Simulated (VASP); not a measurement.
## Pd: single point with PBE

Pd:

```xyz
1
Lattice="-1.6306 1.6306 1.6306 1.6306 -1.6306 1.6306 1.6306 1.6306 -1.6306" Properties=species:S:1:pos:R:3 pbc="T T T"
Pd    0.0000    0.0000    0.0000
```

This isn't the form of Pd at room conditions, which is fcc.

```yaml
Program: VASP 6.6.1
Task: single point
Functional: PBE
Potentials_or_basis: VASP PAW PBE potentials, release 64 (Pd)
Cutoff: 500 eV
k_mesh: 23 × 23 × 23
Occupations: fermi-dirac, width 0.1 eV
Spin: no spin polarisation
```

- Pressure: -13.6 GPa
- Band gap on the k mesh: zero (bands 5 and 6 overlap by 1.25 eV)

Levels at points of the mesh, in eV from the Fermi level:
```
           k point  band 1  band 2  band 3  band 4  band 5  band 6  band 7  band 8  band 9  band 10
(0.00, 0.00, 0.00)   -5.97   -2.31   -2.31   -2.31   -0.75   -0.75   18.93   18.93   18.93    25.87
```

It took 28 s on 1 thread of Intel Xeon 8481C, on a shared host, peak memory 0.19 GiB.

Caveat: the cell stands under tension.
